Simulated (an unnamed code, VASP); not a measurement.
# Two plane-wave programs on Bi4O

The input INCAR:

```
SYSTEM = Bi4O
PREC     = Accurate       ! precision mode
ENCUT    = 600            ! plane-wave cutoff, eV
EDIFF    = 1E-6           ! SCF threshold, eV
ISMEAR   = 0              ! smearing method
SIGMA    = 0.1            ! smearing width, eV
LREAL    = .False.        ! projectors in reciprocal space
LASPH    = .True.         ! aspherical terms in the spheres
NELM     = 60             ! most SCF steps
ALGO     = Normal         ! electronic algorithm
ISIF     = 3              ! what is computed and relaxed
LWAVE    = .False.        ! write WAVECAR
LCHARG   = .False.        ! write CHGCAR
GGA      = PE             ! functional
IBRION   = 2              ! ionic algorithm
NSW      = 100            ! ionic steps
EDIFFG   = -0.01          ! ionic threshold
```

Contents of KPOINTS:

```
regular mesh
0
Gamma
  8 8 8
  0 0 0
```

Contents of POSCAR:

```
Bi4O
1.0
   -3.2407509700      3.2407509700      3.2407509700
    3.2407509700     -3.2407509700      3.2407509700
    3.2407509700      3.2407509700     -3.2407509700
Bi O
4 1
Direct
    0.0000000000      0.0000000000      0.5000000000
    0.0000000000      0.5000000000      0.0000000000
    0.5000000000      0.0000000000      0.0000000000
    0.5000000000      0.5000000000      0.5000000000
    0.0000000000      0.0000000000      0.0000000000
```

Input for the unnamed code:

```yaml
crystal:
  lattice:
    - [-3.24075097, 3.24075097, 3.24075097]
    - [3.24075097, -3.24075097, 3.24075097]
    - [3.24075097, 3.24075097, -3.24075097]
  atoms:
    - { symbol: Bi, position: [0.0, 0.0, 0.5] }
    - { symbol: Bi, position: [0.0, 0.5, 0.0] }
    - { symbol: Bi, position: [0.5, 0.0, 0.0] }
    - { symbol: Bi, position: [0.5, 0.5, 0.5] }
    - { symbol: O, position: [0.0, 0.0, 0.0] }
basis:
  ecutwfc: 420
kpoints:
  mp_grid: { grid: [8, 8, 8] }
hamiltonian:
  xc: pbe
scf:
  occupations: { method: gaussian, width: 0.1 }
output:
  forces: true
  stress: true
  eigenvalues: true
  write_density: true
  write_potential: true
  elf: true
  volumetric_format: npy
relax:
  adjacent_minimum: "off"
  f_tol: 0.01
  max_steps: 80
  cell: { stress_tol: 0.05 }
```

Change from the starting cell: species swapped into the CrGa4 type (Im-3m, No. 229).

Alike in both runs: task relaxation of cell and atoms; functional PBE; k mesh 8 × 8 × 8; occupations gaussian, width 0.1 eV; no spin polarisation.

|  | VASP | unnamed code |
| --- | --- | --- |
| version | VASP 6.6.1 | unnamed code |
| potentials or method | VASP PAW PBE potentials, release 64 (Bi_d, O) | scalar-relativistic, plane waves, PAW |
| plane-wave cutoff (eV) | 600 | 420 |
| valence electrons in the cell | 66 | 66 |

The unnamed code gave:

| Item | Value |
| --- | --- |
| gap on the k mesh at the Fermi level, each at its own relaxed structure (eV) | none |
| relaxed volume (Å³/atom) | 27.78 |
| relaxed length of the cell vector where the two differ most in proportion (Å) | 5.651 |

Problem. What did VASP give for the same quantities?

Solution. gap on the k mesh at the Fermi level, each at its own relaxed structure (eV): none; relaxed volume (Å³/atom): 27.77; relaxed length of the cell vector where the two differ most in proportion (Å): 5.650.

A gap of «none» marks a metal or a gap that the smearing closes.

Neither program's run includes spin-orbit coupling.

Run times:

- unnamed code: 95 s of wall time on 1 thread of an Intel Xeon at 2.5 GHz (Skylake/Cascade Lake), started by `dft run input.yaml --threads 1 --pin off --max-ram 2560MiB --backend cpu --events-out ev --progress --plain --runs-dir out`.

Each time is that of a single run on a host shared with other jobs, which can slow it. The unnamed code's time covers its whole relaxation, of 5 steps. The unnamed code was a development build.
